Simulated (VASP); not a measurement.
# Zr2Nb3Cu3 in VASP: further runs, part 2 of 2

VASP 6.6.1. Earlier steps stand in the parts before.

## (4) Single point, PBE

This run uses another cell than the first one, of 17.15 Å³/atom.

Contents of INCAR:

```
PREC = Accurate
ENCUT = 520
EDIFF = 1E-6
ISMEAR = 0
SIGMA = 0.1
LREAL = Auto
LASPH = T
NELM = 60
ALGO = Normal
ISIF = 2
LWAVE = F
LCHARG = T
GGA = PE
LELF = T
LVHAR = T
ISYM = 0
NBANDS = 110
```

Contents of KPOINTS:

```
Automatic mesh
0
Gamma
  2 2 2
  0.5 0.5 0.5
```

Contents of POSCAR:

```
Zr2Nb3Cu3
1.0
    6.7859928652      0.3618492023      0.3000026889
    0.3417871369      6.9253260480     -0.0611996852
    0.2674023354     -0.0988296060      5.8663904658
Nb Cu Zr
6 6 4
Direct
    0.8329250054      0.8273713834      0.2012380303
    0.0577678912      0.4646572765      0.4856438605
    0.8368362218      0.8083781624      0.6759051175
    0.1196942387      0.1138538933     -0.0127272769
    0.2496028422      0.7697275595      0.7547458732
    0.7950735991      0.2499869577      0.2496255796
    0.3466909685      0.3819261171      0.7841977590
    0.0644341154      0.0599598732      0.4838385594
    0.6050886433      0.6059692112      0.9698091585
    0.3893680176      0.3475742031      0.1720292009
    0.0137537800      0.5119141463      0.9820226190
    0.5210288479      0.0078284372     -0.0212717899
    0.4581298457      0.0705598589      0.4840846722
    0.7632324247      0.2636483938      0.7679338173
    0.2623244269      0.7481181470      0.2289333454
    0.5769268881      0.5665783650      0.4697314479
```

Potentials or basis: VASP PAW PBE potentials, release 64 (Nb_sv, Cu, Zr_sv).

The run is started by

```bash
$ cat potpaw_PBE.64/Nb_sv/POTCAR potpaw_PBE.64/Cu/POTCAR potpaw_PBE.64/Zr_sv/POTCAR > POTCAR
$ mpirun -np 1 vasp_std > vasp.out
```

OUTCAR:

```text
PREC = Accurate
   ENCUT = 520
   EDIFF = 1E-6
   ISMEAR = 0
   LREAL = Auto
   LASPH = T
   NELM = 60
   ISIF = 2
   GGA = PE
   ISYM = 0

 ion  position               nearest neighbor table
   1  0.833  0.827  0.201-  11 2.64   9 2.71  12 2.79   3 2.80   6 2.92  15 2.94  16 3.01  13 3.22

   2  0.058  0.465  0.486-   7 2.77   8 2.80  10 2.82   3 2.83   6 2.87  15 2.90  11 2.91  14 2.97
                            16 3.29
   3  0.837  0.808  0.676-   8 2.65   9 2.74   1 2.80   2 2.83   5 2.87  16 2.88  12 2.88  14 3.17
                            13 3.30
   4  0.120  0.114  0.987-   6 2.65   5 2.75  12 2.75   7 2.76  11 2.78  10 2.84  14 2.95  15 3.05

   5  0.250  0.770  0.755-   7 2.72   4 2.75  15 2.80  11 2.81   8 2.86   3 2.87  16 2.89  13 3.04
                            15 3.08
   6  0.795  0.250  0.250-   8 2.65   4 2.65  16 2.75  10 2.85  14 2.86   2 2.87  11 2.87   1 2.92
                            13 2.97  14 3.03
   7  0.347  0.382  0.784-  10 2.34  11 2.52   5 2.72   9 2.74  16 2.74  13 2.76   4 2.76   2 2.77
                            14 2.86
   8  0.064  0.060  0.484-   6 2.65   3 2.65  13 2.69  15 2.76  14 2.77   2 2.80   5 2.86
   9  0.605  0.606  0.970-  10 2.66  14 2.71   1 2.71   7 2.74   3 2.74  15 2.75  12 2.79  16 2.95
                            16 2.97
  10  0.389  0.348  0.172-   7 2.34  12 2.63   9 2.66  13 2.72  16 2.77   2 2.82  15 2.83   4 2.84
                             6 2.85  14 3.32
  11  0.014  0.512  0.982-   7 2.52   1 2.64   4 2.78   5 2.81   6 2.87  14 2.89   2 2.91  15 2.92

  12  0.521  0.008  0.979-  10 2.63   4 2.75  14 2.78   9 2.79   1 2.79   3 2.88  15 2.97  13 2.98
                            13 3.01
  13  0.458  0.071  0.484-   8 2.69  10 2.72   7 2.76   6 2.97  12 2.98  12 3.01   5 3.04  15 3.13
                            14 3.16   1 3.22   3 3.30  16 3.50  16 3.61
  14  0.763  0.264  0.768-   9 2.71   8 2.77  12 2.78   6 2.86   7 2.86  11 2.89   4 2.95   2 2.97
                            16 3.02   6 3.03  13 3.16   3 3.17  10 3.32
  15  0.262  0.748  0.229-   9 2.75   8 2.76   5 2.80  10 2.83  16 2.87   2 2.90  11 2.92   1 2.94
                            12 2.97   4 3.05   5 3.08  13 3.13
  16  0.577  0.567  0.470-   7 2.74   6 2.75  10 2.77  15 2.87   3 2.88   5 2.89   9 2.95   9 2.97
                             1 3.01  14 3.02   2 3.29  13 3.50  13 3.61

IMPORTANT INFORMATION: All symmetrisations will be switched off!
NOSYMM: (Re-)initialisation of all symmetry stuff for point group C_1.

----------------------------------------------------------------------------------------

                                     Primitive cell

  volume of cell :     274.3541

  direct lattice vectors                    reciprocal lattice vectors
     6.785992865  0.361849202  0.300002689     0.148059099 -0.007367930 -0.006872969
     0.341787137  6.925326048 -0.061199685    -0.007845328  0.144809445  0.002797175
     0.267402335 -0.098829606  5.866390466    -0.007653473  0.001887479  0.170843230

  length of vectors
     6.802252247  6.934025146  5.873313238     0.148401553  0.145048780  0.171024991

  position of ions in fractional coordinates (direct lattice)
     0.832925005  0.827371383  0.201238030
     0.057767891  0.464657276  0.485643860
     0.836836222  0.808378162  0.675905118
     0.119694239  0.113853893  0.987272723
     0.249602842  0.769727559  0.754745873
     0.795073599  0.249986958  0.249625580
[... 8 lines left out ...]
     0.262324427  0.748118147  0.228933345
     0.576926888  0.566578365  0.469731448

  ion indices of the primitive-cell ions
   primitive index   ion index
                 1           1
                 2           2
                 3           3
                 4           4
                 5           5
[... 46 lines left out ...]
   total plane-waves  NPLWV = 139968
   dimension x,y,z NGX =    54 NGY =   54 NGZ =   48
   dimension x,y,z NGXF=   108 NGYF=  108 NGZF=   96
   ions per type =               6   6   4
   NGX,Y,Z   is equivalent  to a cutoff of  13.20, 12.95, 13.59 a.u.
   NGXF,Y,Z  is equivalent  to a cutoff of  26.40, 25.89, 27.17 a.u.
 SYSTEM =  unknown system
   PREC   = accura    normal or accurate (medium, high low for compatibility)
   ISTART =      0    job   : 0-new  1-cont  2-samecut
   ICHARG =      2    charge: 1-file 2-atom 10-const
   ISPIN  =      1    spin polarized calculation?
   LNONCOLLINEAR =      F non collinear calculations
   LSORBIT =      F    spin-orbit coupling
   LASPH  =      T    aspherical Exc in radial PAW
   ENCUT  =  520.0 eV  38.22 Ry    6.18 a.u.  12.65 12.89 10.92*2*pi/ulx,y,z
   NELM   =     60;   NELMIN=  2; NELMDL= -5     # of ELM steps
   EDIFF  = 0.1E-05   stopping-criterion for ELM
   LREAL  =      T    real-space projection
   EDIFFG = 0.1E-04   stopping-criterion for IOM
   NSW    =      0    number of steps for IOM
   IBRION =     -1    ionic relax: 0-MD 1-quasi-New 2-CG
   NFREE  =      0    steps in history (QN), initial steepest desc. (CG)
   ISIF   =      2    stress and relaxation
   ISYM   =      0    0-nonsym 1-usesym 2-fastsym
   POTIM  = 0.5000    time-step for ionic-motion
   TEBEG  =    0.0;   TEEND  =   0.0 temperature during run
   PSTRESS=    0.0 pullay stress
   NELECT =     192.0000    total number of electrons
   NUPDOWN=      -1.0000    fix difference up-down
   EMIN   =  10.00;   EMAX   =-10.00  energy-range for DOS
   EFERMI =   0.00;   METHOD = LEGACY
   ISMEAR =     0;   SIGMA  =   0.10  broadening in eV -4-tet -1-fermi 0-gaus
   EFERMI_NEDOS =   21; number of points for ismear=-14 and -15
   IALGO  =     38    algorithm
   IMIX   =      4    mixing-type and parameters
     AMIX     =   0.40;   BMIX     =  1.00
     AMIX_MAG =   1.60;   BMIX_MAG =  1.00
  volume/ion in A,a.u.               =      17.15       115.71
  Fermi-wavevector in a.u.,A,eV,Ry     =   1.453466  2.746652 28.743155  2.112562
  Thomas-Fermi vector in A             =   2.570729
   LORBIT       =      0    0 simple, 1 ext, 2 COOP (PROOUT), +10 PAW based schemes
   GGA     = PE    functional components
   LHFCALC =     F    Hartree Fock is set to
   AEXX    =    0.0000 exact exchange contribution
   IVDW    =     0    specifies the selected vdW correction
   LEPSILON=     F    determine dielectric tensor
   LRPA    =     F    only Hartree local field effects (RPA)
 non-spin polarized calculation
 Gauss-broadening in eV      SIGMA  =   0.10
  energy-cutoff  :      520.00
  volume of cell :      274.35
 maximum number of plane-waves:      7403
 NGX is ok and might be reduce to    50

 number of electron     192.0000022 magnetization

 Free energy of the ion-electron system (eV)
  ---------------------------------------------------
  ext. energy  EPLUGINS =         0.00000000
  ---------------------------------------------------
  free energy    TOTEN  =      -115.88720181 eV

  energy without entropy =     -115.83153147  energy(sigma->0) =     -115.85936664

 E-fermi :   9.4509     XC(G=0): -12.0306

 val. band max:        9.4347498556   @ k =  -0.2500   0.2500   0.2500
 cond. band min:       9.4684945589   @ k =   0.2500  -0.2500   0.2500
 fundamental gap:      0.0337447033
 Fermi energy:         9.4509222039

 k-point     1 :       0.2500    0.2500    0.2500
  band No.  band energies     occupation
      1     -45.2901      2.00000
      2     -45.2650      2.00000
      3     -45.2494      2.00000
      4     -45.0822      2.00000
      5     -45.0311      2.00000
      6     -44.9777      2.00000
[... 433 lines left out ...]
    107      11.0763      0.00000
    108      11.2394      0.00000
 [bands above 108 left out]

------------------------ aborting loop because EDIFF is reached ----------------------------------------

  FORCE on cell =-STRESS in cart. coord.  units (eV):
  Direction    XX          YY          ZZ          XY          YZ          ZX
  --------------------------------------------------------------------------------------
  -------------------------------------------------------------------------------------
  Total        0.1941423      0.1702258      0.0612286      0.1062907     -0.0181775      0.0285421
  in kB        1.1337552      0.9940872      0.3575636      0.6207179     -0.1061531      0.1666808
  external PRESSURE =       0.8284687 kB  Pullay stress =       0.0000000 kB

 VOLUME and BASIS-vectors are now :
 -----------------------------------------------------------------------------
  energy-cutoff  :      520.00
  volume of cell :      274.35
      direct lattice vectors                 reciprocal lattice vectors
     6.785992865  0.361849202  0.300002689     0.148059099 -0.007367930 -0.006872969
     0.341787137  6.925326048 -0.061199685    -0.007845328  0.144809445  0.002797175
     0.267402335 -0.098829606  5.866390466    -0.007653473  0.001887479  0.170843230

 POSITION                                       TOTAL-FORCE (eV/Angst)
 -----------------------------------------------------------------------------------
      5.98882      6.01132      1.37979         0.014231      0.009445      0.027726
      0.68069      3.19081      2.83787        -0.039611      0.028174      0.003052
      6.13580      5.83429      4.16670        -0.005200     -0.001175     -0.015987
      1.11516      0.73421      5.82067        -0.032990     -0.019539      0.008188
      2.15871      5.34634      4.45541        -0.012584      0.032261     -0.008773
      5.54756      1.99427      1.68763         0.025265     -0.021721     -0.010942
[... 8 lines left out ...]
      2.09705      5.25326      1.37593        -0.026860      0.001864      0.005486
      4.23428      4.08608      2.89403         0.019976      0.017045      0.001423
 -----------------------------------------------------------------------------------
    total drift:                                0.001321      0.001279     -0.003305

  FREE ENERGIE OF THE ION-ELECTRON SYSTEM (eV)
  ---------------------------------------------------
  free  energy   TOTEN  =      -115.8872018142 eV

  energy  without entropy=     -115.8315314710  energy(sigma->0) =     -115.85936664
```

Run time: 10 min. Hardware: 1 thread of Oxide Virtual Turin-like, shared host; peak memory 0.38 GiB.

What came out:

- Free energy: -115.8872 eV
- Pressure: 0.1 GPa
- Largest force: 0.049 eV/Å
- Band gap on the k mesh: zero (bands 96 and 97 overlap by 0.03 eV)

Forces on the atoms (eV/Å):
```
Nb   0.014  0.009  0.028
Nb  -0.040  0.028  0.003
Nb  -0.005 -0.001 -0.016
Nb  -0.033 -0.020  0.008
Nb  -0.013  0.032 -0.009
Nb   0.025 -0.022 -0.011
Cu  -0.003 -0.007 -0.014
Cu   0.002  0.001  0.000
Cu  -0.001  0.006 -0.001
Cu  -0.003 -0.008  0.011
Cu  -0.001  0.000  0.007
Cu   0.004 -0.009 -0.003
Zr   0.042 -0.012  0.013
Zr   0.018 -0.017 -0.023
Zr  -0.027  0.002  0.005
Zr   0.020  0.017  0.001
```

Levels at points of the mesh, in eV from the Fermi level:
```tsv
k point	band 92	band 93	band 94	band 95	band 96	band 97	band 98	band 99	band 100	band 101
(0.25, 0.25, 0.25)	-0.45	-0.39	-0.33	-0.22	-0.17	0.11	0.22	0.29	0.32	0.61
```

Caveat: the k points lie up to 0.54 Å⁻¹ apart.

## (5) Summary

| cell | k mesh | cutoff (eV) | smearing | pressure (GPa) | largest force (eV/Å) |
| --- | --- | --- | --- | --- | --- |
| a = 6.819, b = 6.652, c = 6.490 Å, angles 93.8, 91.0, 89.1°, 16 atoms, atomic positions A | 1 × 1 × 1, shifted | 400 | fermi-dirac 0.05 eV | -6.5 | 0.93 |
| a = 6.819, b = 6.652, c = 6.490 Å, angles 93.8, 91.0, 89.1°, 16 atoms, atomic positions B | 1 × 1 × 1, shifted | 400 | fermi-dirac 0.05 eV | -5.3 | 1.37 |
| a = 6.802, b = 6.934, c = 5.873 Å, angles 91.3, 84.9, 84.2°, 16 atoms, atomic positions C | 2 × 2 × 2, shifted | 520 | gaussian 0.1 eV | 0.1 | 0.05 |

Alike in all rows: task single point; level PBE; potentials or basis VASP PAW PBE potentials, release 64 (Nb_sv, Cu, Zr_sv); no spin polarisation.

Caveats: some runs use coarse meshes; the atoms stand as in a frame of molecular dynamics (at least some runs).

Total energies depend on the potentials used, so only differences within one code and one set of settings carry meaning.

The gap in the log of VASP goes by the Fermi energy; the results here count the filled bands.